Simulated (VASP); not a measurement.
Wanted: the native input for a VASP 6.6.1 run.

```
Task                   : single point
Functional             : PBE
Potentials or basis    : VASP PAW PBE potentials, release 64 (K_sv, Ta_sv_GW, O)
Cutoff                 : 700 eV
k mesh                 : 2 × 2 × 2
Occupations            : gaussian, width 0.1 eV
Spin                   : no spin polarisation
Dipole correction      : no
Further INCAR settings : ALGO = Normal; EDIFF = 1e-06; NBANDS = 71
```

The structure of K3TaO3 lies in POSCAR:

```
K3TaO3
1.0
    0.0000000000      0.0000000000      5.9328266463
    4.6902981222     -5.7870401580      0.0000000000
    4.6902981222      5.7870401580      0.0000000000
K Ta O
6 2 6
Direct
    0.7500000000      0.3944316564      0.6055683436
    0.7500000000      0.9027305217      0.6869033257
    0.7500000000      0.3130966743      0.0972694783
    0.2500000000      0.6055683436      0.3944316564
    0.2500000000      0.6869033257      0.9027305217
    0.2500000000      0.0972694783      0.3130966743
    0.7500000000      0.7988645945      0.2011354055
    0.2500000000      0.2011354055      0.7988645945
    0.7500000000      0.0502319215      0.2998700489
    0.7500000000      0.7001299511      0.9497680785
    0.7500000000      0.6367226174      0.3632773826
    0.2500000000      0.2998700489      0.0502319215
    0.2500000000      0.9497680785      0.7001299511
    0.2500000000      0.3632773826      0.6367226174
```

One way to write it, as run:

INCAR

```
  ALGO = Normal
  EDIFF = 1E-6
  ENCUT = 700
  GGA = PE
  GGA_COMPAT = F
  ISIF = 2
  ISMEAR = 0
  LASPH = T
  LCHARG = F
  LREAL = F
  LWAVE = F
  NBANDS = 71
  NELM = 120
  PREC = Accurate
  SIGMA = 0.1
```

KPOINTS

```
k-points
0
Gamma
  2 2 2
```

Potentials or basis: VASP PAW PBE potentials, release 64 (K_sv, Ta_sv_GW, O).

Command:

```bash
$ cat potpaw_PBE.64/K_sv/POTCAR potpaw_PBE.64/Ta_sv_GW/POTCAR potpaw_PBE.64/O/POTCAR > POTCAR
$ mpirun -np 1 vasp_std > vasp.out
```

It gave:

```
Pressure               : 0.2 GPa
Largest force          : 0.125 eV/Å
Band gap on the k mesh : 1.82 eV (least direct gap 1.84 eV)
```

Caveat: the k points lie up to 0.53 Å⁻¹ apart; spin-orbit coupling is left out, which moves the levels of the heavy elements.

Wall time 4.2 min on 1 thread of Intel(R) Xeon(R) 6975P-C (Granite Rapids), with other jobs on the host, peak memory 0.58 GiB.
